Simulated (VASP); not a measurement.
Set up this calculation in VASP 6.6.1, as the native input.

- Task: single point
- Functional: LDA
- Potentials or basis: VASP PAW LDA potentials, release 64 (Co, C, N)
- Cutoff: 600 eV
- k mesh: 4 × 5 × 1
- Occupations: fermi-dirac, width 0.1 eV
- Spin: no spin polarisation
- Dipole correction: no
- Further INCAR settings: ALGO = Normal; EDIFF = 1e-06; NBANDS = 16; ISYM = 0

The structure of CoCN lies in POSCAR:

```
CoCN
1.0
    1.4019882300      0.8094382820      3.6070378002
   -1.4019882300      0.8094382820      3.6070378002
    0.0000000000     -1.6188765640      3.6070378002
Co C N
1 1 1
Direct
    0.9974950000      0.9974950000      0.9974950000
    0.5551223300      0.5551223300      0.5551223300
    0.4381660000      0.4381660000      0.4381660000
```

The input as run:

INCAR

```
PREC = Accurate ; ENCUT = 600
EDIFF = 1E-6 ; ISMEAR = -1
SIGMA = 0.1 ; LREAL = False
LASPH = True ; NELM = 120
ALGO = Normal ; ISIF = 2
LWAVE = False ; LCHARG = False
ISYM = 0 ; NBANDS = 16
GGA_COMPAT = False
```

KPOINTS

```
regular mesh
0
Gamma
  4 5 1
```

Potentials or basis: VASP PAW LDA potentials, release 64 (Co, C, N).

Command:

```console
$ cat potpaw_LDA.64/Co/POTCAR potpaw_LDA.64/C/POTCAR potpaw_LDA.64/N/POTCAR > POTCAR
$ mpirun -np 1 vasp_std > vasp.out
```

It gave:

| Item | Value |
| --- | --- |
| Pressure | -13.0 GPa |
| Largest force | 0.596 eV/Å |
| Band gap on the k mesh | zero (band 9 reaches 8.13 eV, above the bottom of band 10 at 6.56 eV) |

Caveat: the k points lie up to 2.65 Å⁻¹ apart; the run has no spin polarisation.

Wall time 9.8 s on 1 thread of Intel Xeon 6975P-C, on a shared host, peak memory 0.15 GiB.
